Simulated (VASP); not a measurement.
# HfH3 (P6_3/mmc) in VASP: relaxation of shape and atoms at fixed volume with r2SCAN

Aim: the relaxation of shape and atoms at fixed volume of HfH3 with r2SCAN.

Program: VASP 6.6.1. These are calculated values, not measurements. Logs are shortened: lines on timing, memory, paths and dates and some standing lists are left out, and cuts for length are marked.

**1. The cell of the first run**

The structure is hexagonal, space group P6_3/mmc (No. 194). The conventional cell has a = 4.772 Å, b = 4.772 Å, c = 3.244 Å, α = 90.00°, β = 90.00°, γ = 120.00°. Within 2.7 Å of Hf (site symmetry -6m2) lie 12 H at 2.05 to 2.39 Å. Within 2.7 Å of H (site symmetry mm2) lie 4 Hf at 2.05 to 2.39 Å and 8 H at 2.17 to 2.60 Å.

**2. Relaxation of shape and atoms at fixed volume, r2SCAN (8.00 Å³/atom)**

POSCAR

```
HfH3
1.0
    4.7717900315      0.0000000000      0.0000000000
   -2.3858950158      4.1324913888      0.0000000000
    0.0000000000      0.0000000000      3.2444113028
Hf H
2 6
Direct
    0.6666666667      0.3333333333      0.2500000000
    0.3333333333      0.6666666667      0.7500000000
    0.3628161374      0.1814080687      0.7500000000
    0.8185919313      0.1814080687      0.7500000000
    0.8185919313      0.6371838626      0.7500000000
    0.6371838626      0.8185919313      0.2500000000
    0.1814080687      0.8185919313      0.2500000000
    0.1814080687      0.3628161374      0.2500000000
```

INCAR.step1

```
SYSTEM = HfH3
PREC     = Accurate       ! precision mode
ENCUT    = 600            ! plane-wave cutoff, eV
ISMEAR   = 0              ! smearing method
SIGMA    = 0.1            ! smearing width, eV
LREAL    = .FALSE.        ! projectors in reciprocal space
LASPH    = .TRUE.         ! aspherical terms in the spheres
NELM     = 100            ! most SCF steps
GGA      = PE             ! functional
ALGO     = Normal         ! electronic algorithm
EDIFF    = 1E-4           ! SCF threshold, eV
LWAVE    = .TRUE.         ! write WAVECAR
LCHARG   = .FALSE.        ! write CHGCAR
```

INCAR.step2

```
SYSTEM = HfH3
PREC     = Accurate       ! precision mode
ENCUT    = 600            ! plane-wave cutoff, eV
EDIFF    = 1E-7           ! SCF threshold, eV
ISMEAR   = 0              ! smearing method
SIGMA    = 0.1            ! smearing width, eV
LREAL    = .FALSE.        ! projectors in reciprocal space
LASPH    = .TRUE.         ! aspherical terms in the spheres
NELM     = 100            ! most SCF steps
ALGO     = Normal         ! electronic algorithm
ISIF     = 4              ! what is computed and relaxed
LWAVE    = .FALSE.        ! write WAVECAR
LCHARG   = .FALSE.        ! write CHGCAR
METAGGA  = R2SCAN         ! meta-GGA
LMIXTAU  = .TRUE.       
IBRION   = 2              ! ionic algorithm
NSW      = 50             ! ionic steps
EDIFFG   = -0.01          ! ionic threshold
ISTART   = 1
```

KPOINTS

```
regular mesh
0
G
  9 9 12
  0 0 0
```

Potentials or basis: VASP PAW PBE potentials, release 64 (Hf_pv, H).

The run is started by

```
> cat potpaw_PBE.64/Hf_pv/POTCAR potpaw_PBE.64/H/POTCAR > POTCAR
> cp INCAR.step1 INCAR
> mpirun -np 1 vasp_std > vasp.out
> cp INCAR.step2 INCAR
> mpirun -np 1 vasp_std > vasp.out
```

OUTCAR:

```text
SYSTEM = HfH3
   PREC = Accurate
   ENCUT = 600
   EDIFF = 1E-7
   ISMEAR = 0
   LREAL = .FALSE.
   LASPH = .TRUE.
   NELM = 100
   ISIF = 4
   METAGGA = R2SCAN
   IBRION = 2
   NSW = 50
   EDIFFG = -0.01
   ISTART = 1

 ion  position               nearest neighbor table
   1  0.667  0.333  0.250-   4 2.05   4 2.05   3 2.05   3 2.05   5 2.05   5 2.05   2 3.20   2 3.20
                             2 3.20   2 3.20   2 3.20   2 3.20
   2  0.333  0.667  0.750-   7 2.05   7 2.05   6 2.05   6 2.05   8 2.05   8 2.05   1 3.20   1 3.20
                             1 3.20   1 3.20   1 3.20   1 3.20
   3  0.363  0.181  0.750-   1 2.05   1 2.05
   4  0.819  0.181  0.750-   1 2.05   1 2.05
   5  0.819  0.637  0.750-   1 2.05   1 2.05
   6  0.637  0.819  0.250-   2 2.05   2 2.05
   7  0.181  0.819  0.250-   2 2.05   2 2.05
   8  0.181  0.363  0.250-   2 2.05   2 2.05

  LATTYP: Found a hexagonal cell.
 ALAT       =     4.7717900315
 C/A-ratio  =     0.6799149337

  Lattice vectors:

 A1 = (   4.7717900315,   0.0000000000,   0.0000000000)
 A2 = (  -2.3858950158,   4.1324913888,   0.0000000000)
 A3 = (   0.0000000000,   0.0000000000,   3.2444113028)

Analysis of symmetry for initial positions (statically):
=====================================================================
 Subroutine PRICEL returns:
 Original cell was already a primitive cell.

 Routine SETGRP: Setting up the symmetry group for a
 hexagonal supercell.

 Subroutine GETGRP returns: Found 24 space group operations
 (whereof 12 operations were pure point group operations)
 out of a pool of 24 trial point group operations.

The static configuration has the point symmetry D_3d.
 The point group associated with its full space group is D_6h.

Analysis of symmetry for dynamics (positions and initial velocities):
=====================================================================
 Subroutine PRICEL returns:
 Original cell was already a primitive cell.

 Routine SETGRP: Setting up the symmetry group for a
 hexagonal supercell.

 Subroutine GETGRP returns: Found 24 space group operations
 (whereof 12 operations were pure point group operations)
 out of a pool of 24 trial point group operations.

The dynamic configuration has the point symmetry D_3d.
 The point group associated with its full space group is D_6h.

 Subroutine INISYM returns: Found 24 space group operations
 (whereof 12 operations are pure point group operations),
 and found     1 'primitive' translations

----------------------------------------------------------------------------------------

                                     Primitive cell

  volume of cell :      63.9778

  direct lattice vectors                    reciprocal lattice vectors
     4.771790032  0.000000000  0.000000000     0.209564963  0.120992388  0.000000000
    -2.385895016  4.132491389  0.000000000     0.000000000  0.241984775  0.000000000
     0.000000000  0.000000000  3.244411303     0.000000000  0.000000000  0.308222327

  length of vectors
     4.771790032  4.771790032  3.244411303     0.241984775  0.241984775  0.308222327

  position of ions in fractional coordinates (direct lattice)
     0.666666667  0.333333333  0.250000000
     0.333333333  0.666666667  0.750000000
     0.362816137  0.181408069  0.750000000
     0.818591931  0.181408069  0.750000000
     0.818591931  0.637183863  0.750000000
     0.637183863  0.818591931  0.250000000
     0.181408069  0.818591931  0.250000000
     0.181408069  0.362816137  0.250000000

  ion indices of the primitive-cell ions
   primitive index   ion index
                 1           1
                 2           2
                 3           3
                 4           4
                 5           5
                 6           6
                 7           7
                 8           8

----------------------------------------------------------------------------------------

 KPOINTS: regular mesh

Automatic generation of k-mesh.
 Grid dimensions read from file:
 generate k-points for:    9    9   12

 Generating k-lattice:

  Cartesian coordinates                     Fractional coordinates (reciprocal lattice)
     0.023284996  0.013443599  0.000000000     0.111111111 -0.000000000  0.000000000
     0.000000000  0.026887197  0.000000000     0.000000000  0.111111111  0.000000000
     0.000000000  0.000000000  0.025685194     0.000000000  0.000000000  0.083333333

  Length of vectors
     0.026887197  0.026887197  0.025685194

  Shift w.r.t. Gamma in fractional coordinates (k-lattice)
     0.000000000  0.000000000  0.000000000

 Subroutine IBZKPT returns following result:
 ===========================================

 Found     84 irreducible k-points:

 Following reciprocal coordinates:
            Coordinates               Weight
  0.000000  0.000000  0.000000      1.000000
  0.111111 -0.000000  0.000000      6.000000
  0.222222  0.000000  0.000000      6.000000
  0.333333  0.000000  0.000000      6.000000
  0.444444  0.000000  0.000000      6.000000
  0.111111  0.111111  0.000000      6.000000
[... 16 lines left out ...]
  0.333333  0.222222  0.083333     24.000000
  0.333333  0.333333  0.083333      4.000000
 [... further k-points ...]
   k-points           NKPTS =     84   k-points in BZ     NKDIM =     84   number of bands    NBANDS=     18
   number of dos      NEDOS =    301   number of ions     NIONS =      8
   total plane-waves  NPLWV =  44800
   dimension x,y,z NGX =    40 NGY =   40 NGZ =   28
   dimension x,y,z NGXF=    80 NGYF=   80 NGZF=   56
   ions per type =               2   6
   NGX,Y,Z   is equivalent  to a cutoff of  13.94, 13.94, 14.35 a.u.
   NGXF,Y,Z  is equivalent  to a cutoff of  27.87, 27.87, 28.69 a.u.
 SYSTEM =  HfH3
   PREC   = accura    normal or accurate (medium, high low for compatibility)
   ISTART =      1    job   : 0-new  1-cont  2-samecut
   ICHARG =      0    charge: 1-file 2-atom 10-const
   ISPIN  =      1    spin polarized calculation?
   LNONCOLLINEAR =      F non collinear calculations
   LSORBIT =      F    spin-orbit coupling
   LASPH  =      T    aspherical Exc in radial PAW
   ENCUT  =  600.0 eV  44.10 Ry    6.64 a.u.   9.53  9.53  6.48*2*pi/ulx,y,z
   NELM   =    100;   NELMIN=  2; NELMDL=  0     # of ELM steps
   EDIFF  = 0.1E-06   stopping-criterion for ELM
   LREAL  =      F    real-space projection
   EDIFFG = -.1E-01   stopping-criterion for IOM
   NSW    =     50    number of steps for IOM
   IBRION =      2    ionic relax: 0-MD 1-quasi-New 2-CG
   NFREE  =      1    steps in history (QN), initial steepest desc. (CG)
   ISIF   =      4    stress and relaxation
   ISYM   =      2    0-nonsym 1-usesym 2-fastsym
   POTIM  = 0.5000    time-step for ionic-motion
   TEBEG  =    0.0;   TEEND  =   0.0 temperature during run
   PSTRESS=    0.0 pullay stress
   NELECT =      26.0000    total number of electrons
   NUPDOWN=      -1.0000    fix difference up-down
   EMIN   =  10.00;   EMAX   =-10.00  energy-range for DOS
   EFERMI =   0.00;   METHOD = LEGACY
   ISMEAR =     0;   SIGMA  =   0.10  broadening in eV -4-tet -1-fermi 0-gaus
   EFERMI_NEDOS =   21; number of points for ismear=-14 and -15
   IALGO  =     38    algorithm
   IMIX   =      4    mixing-type and parameters
     AMIX     =   0.40;   BMIX     =  1.00
     AMIX_MAG =   1.60;   BMIX_MAG =  1.00
  volume/ion in A,a.u.               =       8.00        53.97
  Fermi-wavevector in a.u.,A,eV,Ry     =   1.212615  2.291510 20.006480  1.470435
  Thomas-Fermi vector in A             =   2.348093
   LORBIT       =      0    0 simple, 1 ext, 2 COOP (PROOUT), +10 PAW based schemes
   METAGGA = R2SCAN    functional components
   LHFCALC =     F    Hartree Fock is set to
   AEXX    =    0.0000 exact exchange contribution
   IVDW    =     0    specifies the selected vdW correction
   LEPSILON=     F    determine dielectric tensor
   LRPA    =     F    only Hartree local field effects (RPA)
 conjugate gradient relaxation of ions
 non-spin polarized calculation
 Gauss-broadening in eV      SIGMA  =   0.10
  energy-cutoff  :      600.00
  volume of cell :       63.98
 maximum number of plane-waves:      2161
 NGX is ok and might be reduce to    40

--------------------------------------- Ionic step        1  -------------------------------------------

 number of electron      26.0000002 magnetization

 Free energy of the ion-electron system (eV)
  ---------------------------------------------------
  ext. energy  EPLUGINS =         0.00000000
  ---------------------------------------------------
  free energy    TOTEN  =      -113.03231635 eV

  energy without entropy =     -113.02312452  energy(sigma->0) =     -113.02772044

------------------------ aborting loop because EDIFF is reached ----------------------------------------

  FORCE on cell =-STRESS in cart. coord.  units (eV):
  Direction    XX          YY          ZZ          XY          YZ          ZX
  --------------------------------------------------------------------------------------
  -------------------------------------------------------------------------------------
  Total       -1.6179158     -1.6179158     -2.5090960      0.0000000      0.0000000      0.0000000
  in kB      -40.5170020    -40.5170020    -62.8345744      0.0000000      0.0000000      0.0000000
  external PRESSURE =     -47.9561928 kB  Pullay stress =       0.0000000 kB
[... 111 lines left out ...]
  energy  without entropy=     -113.0312911122  energy(sigma->0) =     -113.03603923

--------------------------------------- Ionic step        4  -------------------------------------------

 number of electron      26.0000002 magnetization

 Free energy of the ion-electron system (eV)
  ---------------------------------------------------
  ext. energy  EPLUGINS =         0.00000000
  ---------------------------------------------------
  free energy    TOTEN  =      -113.04086108 eV

  energy without entropy =     -113.03136845  energy(sigma->0) =     -113.03611476

 E-fermi :   4.4374     XC(G=0): -11.4675

 val. band max:        4.4331795545   @ k =   0.3333   0.3333   0.5000
 cond. band min:       4.4507502451   @ k =   0.3333   0.2222   0.5000
 fundamental gap:      0.0175706906
 Fermi energy:         4.4374138538

 k-point     1 :       0.0000    0.0000    0.0000
  band No.  band energies     occupation
      1     -28.3747      2.00000
      2     -28.3746      2.00000
      3     -28.0825      2.00000
      4     -28.0019      2.00000
      5     -28.0019      2.00000
      6     -27.8754      2.00000
[... 10 lines left out ...]
     17       6.9880      0.00000
     18       8.1176      0.00000
[... 466 lines left out ...]
      2     -28.2118      2.00000
      3     -28.2118      2.00000
      4     -27.9941      2.00000
      5     -27.9941      2.00000
      6     -27.9338      2.00000
[... 10 lines left out ...]
     17       6.5917      0.00000
     18       6.5917      0.00000

 [... further k-points ...]

------------------------ aborting loop because EDIFF is reached ----------------------------------------

  FORCE on cell =-STRESS in cart. coord.  units (eV):
  Direction    XX          YY          ZZ          XY          YZ          ZX
  --------------------------------------------------------------------------------------
  -------------------------------------------------------------------------------------
  Total       -1.4075610     -1.4075610     -1.3546737      0.0000000      0.0000000      0.0000000
  in kB      -35.2491464    -35.2491464    -33.9247063      0.0000000      0.0000000      0.0000000
  external PRESSURE =     -34.8076664 kB  Pullay stress =       0.0000000 kB
[... 23 lines left out ...]
  FREE ENERGIE OF THE ION-ELECTRON SYSTEM (eV)
  ---------------------------------------------------
  free  energy   TOTEN  =      -113.0408610771 eV

  energy  without entropy=     -113.0313684458  energy(sigma->0) =     -113.03611476

 reached required accuracy - stopping structural energy minimisation
```

Run time: 25 min. Hardware: 1 thread of Intel Xeon 8259CL, shared host; peak memory 0.3 GiB.

Results:

| Property | Result |
| --- | --- |
| Free energy | -113.0409 eV |
| Energy gained by relaxing | 1.1 meV/atom |
| Ionic steps | 4 |
| Pressure after relaxing | -3.5 GPa |
| Largest force after relaxing | 0.006 eV/Å |
| Band gap on the k mesh | zero (bands 13 and 14 overlap by 3.99 eV) |

Forces in eV/Å, atoms in the order of the input:
```
Hf   0.000  0.000  0.000
Hf   0.000  0.000  0.000
H    0.005  0.003  0.000
H   -0.005  0.003  0.000
H    0.000 -0.006  0.000
H   -0.005 -0.003  0.000
H    0.005 -0.003  0.000
H    0.000  0.006  0.000
```

Step by step:
```
step  energy change (eV)  largest force (eV/Å)  pressure (GPa)  volume (Å³)
   1              0.0000                0.0961           -4.80        63.98
   2             -0.0048                0.0673           -4.37        63.98
   3             -0.0085                0.0111           -3.48        63.98
   4             -0.0085                0.0058           -3.48        63.98
```

Final structure:
```yaml
crystal:
  lattice:
    - [4.79596, 0.00000, 0.00000]
    - [-2.39798, 4.15342, 0.00000]
    - [0.00000, 0.00000, 3.21179]
  atoms:
    - { symbol: Hf, position: [0.66667, 0.33333, 0.25000] }
    - { symbol: Hf, position: [0.33333, 0.66667, 0.75000] }
    - { symbol: H, position: [0.36630, 0.18315, 0.75000] }
    - { symbol: H, position: [0.81685, 0.18315, 0.75000] }
    - { symbol: H, position: [0.81685, 0.63370, 0.75000] }
    - { symbol: H, position: [0.63370, 0.81685, 0.25000] }
    - { symbol: H, position: [0.18315, 0.81685, 0.25000] }
    - { symbol: H, position: [0.18315, 0.36630, 0.25000] }
```

Levels at points of the mesh, in eV from the Fermi level:
| k point | band 10 | band 11 | band 12 | band 13 | band 14 | band 15 | band 16 | band 17 |
| --- | --- | --- | --- | --- | --- | --- | --- | --- |
| (0.00, 0.00, 0.00) | -6.09 | -3.24 | -3.24 | -0.39 | 1.24 | 1.24 | 2.55 | 2.55 |
| (0.00, 0.00, 0.50) | -6.16 | -6.16 | -6.16 | 3.22 | 3.22 | 3.22 | 3.22 | 5.02 |

Caveat: the PAW data sets were made with another functional, which shifts forces and pressure a little; spin-orbit coupling is left out, which moves the levels of the heavy elements.
